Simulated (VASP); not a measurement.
# PrCuAs2 (P-3m1) in VASP: notebook

PrCuAs2 is run at these levels: PBE; tasks: single point, relaxation of cell and atoms.

All numbers are computed with VASP 6.6.1; they aren't measurements. Logs are shortened: lines on timing, memory, paths and dates and some standing lists are left out, and cuts for length are marked.

## Step 1: The cell of the first run

The structure is trigonal, space group P-3m1 (No. 164). Conventional cell: a = 3.897 Å, b = 3.897 Å, c = 6.563 Å, α = 90.00°, β = 90.00°, γ = 120.00°. Within 4.0 Å of Pr (site symmetry -3m) lie 6 As at 3.04 Å and 2 Cu at 3.28 Å and 6 Pr at 3.90 Å. Within 3.4 Å of Cu (site symmetry -3m) lie 6 As at 2.57 Å and 2 Pr at 3.28 Å. Within 3.4 Å of As (site symmetry 3m) lie 3 Cu at 2.57 Å and 3 Pr at 3.04 Å and 3 As at 3.35 Å.

The cell was generated, and may not be a known phase.

## Step 2: Single point, PBE

Contents of INCAR:

```
PREC     = Accurate       # precision mode
ENCUT    = 600            # plane-wave cutoff, eV
EDIFF    = 1E-6           # SCF threshold, eV
ISMEAR   = 0              # smearing method
SIGMA    = 0.1            # smearing width, eV
LREAL    = False          # projectors in reciprocal space
LASPH    = True           # aspherical terms in the spheres
NELM     = 200            # most SCF steps
ALGO     = Normal         # electronic algorithm
ISIF     = 2              # what is computed and relaxed
LWAVE    = False          # write WAVECAR
LCHARG   = False          # write CHGCAR
GGA      = PE             # functional
NBANDS   = 24             # bands
GGA_COMPAT= False        
LMAXMIX  = 6              # l up to which the mixer works
```

Contents of KPOINTS:

```
Automatic mesh
0
Gamma
  12 12 8
```

Contents of POSCAR:

```
PrCuAs2
1.0
    3.8967896400      0.0000000000      0.0000000000
   -1.9483948200      3.3747188214      0.0000000000
    0.0000000000      0.0000000000      6.5626854359
Pr Cu As
1 1 2
Direct
    0.0000000000      0.0000000000      0.5000000000
    0.0000000000      0.0000000000      0.0000000000
    0.3333333333      0.6666666667      0.1894274257
    0.6666666667      0.3333333333      0.8105725743
```

Potentials or basis: VASP PAW PBE potentials, release 64 (Pr_3, Cu, As), 4f in core.

Command:

```sh
cat potpaw_PBE.64/Pr_3/POTCAR potpaw_PBE.64/Cu/POTCAR potpaw_PBE.64/As/POTCAR > POTCAR
mpirun -np 1 vasp_std > vasp.out
```

OUTCAR:

```text
PREC = Accurate
   ENCUT = 600
   EDIFF = 1E-6
   ISMEAR = 0
   LREAL = False
   LASPH = True
   NELM = 200
   ISIF = 2
   GGA = PE

 ion  position               nearest neighbor table
   1  0.000  0.000  0.500-   3 3.04   4 3.04   3 3.04   4 3.04   4 3.04   3 3.04   2 3.28   2 3.28

   2  0.000  0.000  0.000-   3 2.57   4 2.57   3 2.57   4 2.57   4 2.57   3 2.57   1 3.28   1 3.28

   3  0.333  0.667  0.189-   2 2.57   2 2.57   2 2.57   1 3.04   1 3.04   1 3.04
   4  0.667  0.333  0.811-   2 2.57   2 2.57   2 2.57   1 3.04   1 3.04   1 3.04

  LATTYP: Found a hexagonal cell.
 ALAT       =     3.8967896400
 C/A-ratio  =     1.6841261762

  Lattice vectors:

 A1 = (   3.8967896400,   0.0000000000,   0.0000000000)
 A2 = (  -1.9483948200,   3.3747188214,   0.0000000000)
 A3 = (   0.0000000000,   0.0000000000,   6.5626854359)

Analysis of symmetry for initial positions (statically):
=====================================================================
 Subroutine PRICEL returns:
 Original cell was already a primitive cell.

 Routine SETGRP: Setting up the symmetry group for a
 hexagonal supercell.

 Subroutine GETGRP returns: Found 12 space group operations
 (whereof 12 operations were pure point group operations)
 out of a pool of 24 trial point group operations.

The static configuration has the point symmetry D_3d.

Analysis of symmetry for dynamics (positions and initial velocities):
=====================================================================
 Subroutine PRICEL returns:
 Original cell was already a primitive cell.

 Routine SETGRP: Setting up the symmetry group for a
 hexagonal supercell.

 Subroutine GETGRP returns: Found 12 space group operations
 (whereof 12 operations were pure point group operations)
 out of a pool of 24 trial point group operations.

The dynamic configuration has the point symmetry D_3d.

 Subroutine INISYM returns: Found 12 space group operations
 (whereof 12 operations are pure point group operations),
 and found     1 'primitive' translations

----------------------------------------------------------------------------------------

                                     Primitive cell

  volume of cell :      86.3030

  direct lattice vectors                    reciprocal lattice vectors
     3.896789640  0.000000000  0.000000000     0.256621499  0.148160492  0.000000000
    -1.948394820  3.374718821  0.000000000     0.000000000  0.296320983  0.000000000
     0.000000000  0.000000000  6.562685436     0.000000000  0.000000000  0.152376647

  length of vectors
     3.896789640  3.896789640  6.562685436     0.296320983  0.296320983  0.152376647

  position of ions in fractional coordinates (direct lattice)
     0.000000000  0.000000000  0.500000000
     0.000000000  0.000000000  0.000000000
     0.333333333  0.666666667  0.189427426
     0.666666667  0.333333333  0.810572574

  ion indices of the primitive-cell ions
   primitive index   ion index
                 1           1
                 2           2
                 3           3
                 4           4

----------------------------------------------------------------------------------------

 KPOINTS: Automatic mesh

Automatic generation of k-mesh.
 Grid dimensions read from file:
 generate k-points for:   12   12    8

 Generating k-lattice:

  Cartesian coordinates                     Fractional coordinates (reciprocal lattice)
     0.021385125  0.012346708  0.000000000     0.083333333  0.000000000  0.000000000
     0.000000000  0.024693415  0.000000000     0.000000000  0.083333333  0.000000000
     0.000000000  0.000000000  0.019047081     0.000000000  0.000000000  0.125000000

  Length of vectors
     0.024693415  0.024693415  0.019047081

  Shift w.r.t. Gamma in fractional coordinates (k-lattice)
     0.000000000  0.000000000  0.000000000

 Subroutine IBZKPT returns following result:
 ===========================================

 Found    131 irreducible k-points:

 Following reciprocal coordinates:
            Coordinates               Weight
  0.000000  0.000000  0.000000      1.000000
  0.083333 -0.000000  0.000000      6.000000
  0.166667  0.000000  0.000000      6.000000
  0.250000  0.000000  0.000000      6.000000
  0.333333  0.000000  0.000000      6.000000
  0.416667  0.000000  0.000000      6.000000
[... 16 lines left out ...]
  0.166667  0.000000  0.125000      6.000000
  0.000000  0.166667  0.125000      6.000000
 [... further k-points ...]
   k-points           NKPTS =    131   k-points in BZ     NKDIM =    131   number of bands    NBANDS=     24
   number of dos      NEDOS =    301   number of ions     NIONS =      4
   total plane-waves  NPLWV =  55296
   dimension x,y,z NGX =    32 NGY =   32 NGZ =   54
   dimension x,y,z NGXF=    64 NGYF=   64 NGZF=  108
   ions per type =               1   1   2
   NGX,Y,Z   is equivalent  to a cutoff of  13.65, 13.65, 13.68 a.u.
   NGXF,Y,Z  is equivalent  to a cutoff of  27.30, 27.30, 27.36 a.u.
 SYSTEM =  unknown system
   PREC   = accura    normal or accurate (medium, high low for compatibility)
   ISTART =      0    job   : 0-new  1-cont  2-samecut
   ICHARG =      2    charge: 1-file 2-atom 10-const
   ISPIN  =      1    spin polarized calculation?
   LNONCOLLINEAR =      F non collinear calculations
   LSORBIT =      F    spin-orbit coupling
   LASPH  =      T    aspherical Exc in radial PAW
   ENCUT  =  600.0 eV  44.10 Ry    6.64 a.u.   7.78  7.78 13.11*2*pi/ulx,y,z
   NELM   =    200;   NELMIN=  2; NELMDL= -5     # of ELM steps
   EDIFF  = 0.1E-05   stopping-criterion for ELM
   LREAL  =      F    real-space projection
   EDIFFG = 0.1E-04   stopping-criterion for IOM
   NSW    =      0    number of steps for IOM
   IBRION =     -1    ionic relax: 0-MD 1-quasi-New 2-CG
   NFREE  =      0    steps in history (QN), initial steepest desc. (CG)
   ISIF   =      2    stress and relaxation
   ISYM   =      2    0-nonsym 1-usesym 2-fastsym
   POTIM  = 0.5000    time-step for ionic-motion
   TEBEG  =    0.0;   TEEND  =   0.0 temperature during run
   PSTRESS=    0.0 pullay stress
   NELECT =      32.0000    total number of electrons
   NUPDOWN=      -1.0000    fix difference up-down
   EMIN   =  10.00;   EMAX   =-10.00  energy-range for DOS
   EFERMI =   0.00;   METHOD = LEGACY
   ISMEAR =     0;   SIGMA  =   0.10  broadening in eV -4-tet -1-fermi 0-gaus
   EFERMI_NEDOS =   21; number of points for ismear=-14 and -15
   IALGO  =     38    algorithm
   IMIX   =      4    mixing-type and parameters
     AMIX     =   0.40;   BMIX     =  1.00
     AMIX_MAG =   1.60;   BMIX_MAG =  1.00
  volume/ion in A,a.u.               =      21.58       145.60
  Fermi-wavevector in a.u.,A,eV,Ry     =   1.176114  2.222533 18.820181  1.383244
  Thomas-Fermi vector in A             =   2.312483
   LORBIT       =      0    0 simple, 1 ext, 2 COOP (PROOUT), +10 PAW based schemes
   GGA     = PE    functional components
   LHFCALC =     F    Hartree Fock is set to
   AEXX    =    0.0000 exact exchange contribution
   IVDW    =     0    specifies the selected vdW correction
   LEPSILON=     F    determine dielectric tensor
   LRPA    =     F    only Hartree local field effects (RPA)
 non-spin polarized calculation
 Gauss-broadening in eV      SIGMA  =   0.10
  energy-cutoff  :      600.00
  volume of cell :       86.30
 maximum number of plane-waves:      2906
   NGX = 15   NGY = 15   NGZ = 27

 number of electron      31.9999988 magnetization

 Free energy of the ion-electron system (eV)
  ---------------------------------------------------
  ext. energy  EPLUGINS =         0.00000000
  ---------------------------------------------------
  free energy    TOTEN  =       -19.64516511 eV

  energy without entropy =      -19.62922890  energy(sigma->0) =      -19.63719701

 E-fermi :   4.7918     XC(G=0): -10.4385

 val. band max:        4.7880359320   @ k =   0.4167   0.0000   0.0000
 cond. band min:       4.7926311687   @ k =  -0.1667   0.4167   0.3750
 fundamental gap:      0.0045952367
 Fermi energy:         4.7917993513

 k-point     1 :       0.0000    0.0000    0.0000
  band No.  band energies     occupation
      1     -31.0932      2.00000
      2     -13.3191      2.00000
      3     -12.8498      2.00000
      4     -12.8498      2.00000
      5      -7.2470      2.00000
      6      -4.7457      2.00000
[... 16 lines left out ...]
     23       9.0280      0.00000
     24       9.0280      0.00000

 k-point     2 :       0.0833   -0.0000    0.0000
  band No.  band energies     occupation
      1     -31.0896      2.00000
      2     -13.3065      2.00000
      3     -12.8976      2.00000
      4     -12.8594      2.00000
      5      -7.1669      2.00000
      6      -4.7662      2.00000
[... 16 lines left out ...]
     23       9.1582      0.00000
     24       9.6587      0.00000

 k-point     3 :       0.1667    0.0000    0.0000
  band No.  band energies     occupation
      1     -31.0798      2.00000
      2     -13.2718      2.00000
      3     -13.0245      2.00000
      4     -12.8856      2.00000
      5      -6.9370      2.00000
      6      -4.8244      2.00000
[... 16 lines left out ...]
     23       9.9338      0.00000
     24      10.4491      0.00000
[... 514 lines left out ...]
 k-point    23 :       0.1667    0.0000    0.1250
  band No.  band energies     occupation
      1     -31.0798      2.00000
      2     -13.2744      2.00000
      3     -13.0244      2.00000
      4     -12.8856      2.00000
      5      -6.9017      2.00000
      6      -4.8717      2.00000
[... 16 lines left out ...]
     23       9.5525      0.00000
     24      10.7790      0.00000

 k-point    24 :       0.0000    0.1667    0.1250
  band No.  band energies     occupation
      1     -31.0798      2.00000
      2     -13.2745      2.00000
      3     -13.0243      2.00000
      4     -12.8856      2.00000
      5      -6.8888      2.00000
      6      -4.9057      2.00000
[... 16 lines left out ...]
     23      10.3812      0.00000
     24      10.5043      0.00000

 [... further k-points ...]

------------------------ aborting loop because EDIFF is reached ----------------------------------------

  FORCE on cell =-STRESS in cart. coord.  units (eV):
  Direction    XX          YY          ZZ          XY          YZ          ZX
  --------------------------------------------------------------------------------------
  -------------------------------------------------------------------------------------
  Total        0.2267489      0.2267489      0.3878017      0.0000000      0.0000000      0.0000000
  in kB        4.2094911      4.2094911      7.1993634      0.0000000      0.0000000      0.0000000
  external PRESSURE =       5.2061152 kB  Pullay stress =       0.0000000 kB

 VOLUME and BASIS-vectors are now :
 -----------------------------------------------------------------------------
  energy-cutoff  :      600.00
  volume of cell :       86.30
      direct lattice vectors                 reciprocal lattice vectors
     3.896789640  0.000000000  0.000000000     0.256621499  0.148160492  0.000000000
    -1.948394820  3.374718821  0.000000000     0.000000000  0.296320983  0.000000000
     0.000000000  0.000000000  6.562685436     0.000000000  0.000000000  0.152376647

 POSITION                                       TOTAL-FORCE (eV/Angst)
 -----------------------------------------------------------------------------------
      0.00000      0.00000      3.28134        -0.000000      0.000000      0.000000
      0.00000      0.00000      0.00000        -0.000000      0.000000      0.000000
     -0.00000      2.24981      1.24315         0.000000      0.000000     -0.012114
      1.94839      1.12491      5.31953        -0.000000      0.000000      0.012114
 -----------------------------------------------------------------------------------
    total drift:                               -0.000000     -0.000000     -0.000000

  FREE ENERGIE OF THE ION-ELECTRON SYSTEM (eV)
  ---------------------------------------------------
  free  energy   TOTEN  =       -19.6451651130 eV

  energy  without entropy=      -19.6292289037  energy(sigma->0) =      -19.63719701
```

Wall time 3.7 min (1 thread of Intel Xeon Platinum 8488C (Sapphire Rapids), shared host); peak memory 0.5 GiB.

What came out:

| Quantity | Value |
| --- | --- |
| Free energy | -19.6452 eV |
| Pressure | 0.5 GPa |
| Largest force | 0.012 eV/Å |
| Band gap on the k mesh | zero (bands 16 and 17 overlap by 1.78 eV) |

Forces in eV/Å, atoms in the order of the input:
```
Pr   0.000  0.000  0.000
Cu   0.000  0.000  0.000
As   0.000  0.000 -0.012
As   0.000  0.000  0.012
```

Caveat: spin-orbit coupling is left out, which moves the levels of the heavy elements; the 4f electrons are frozen in the core, so they carry no moment and show no levels. Spin polarisation is off, so any magnetic state and its effect on volume and gap are missing.

(Continued in part 2 of 2.)
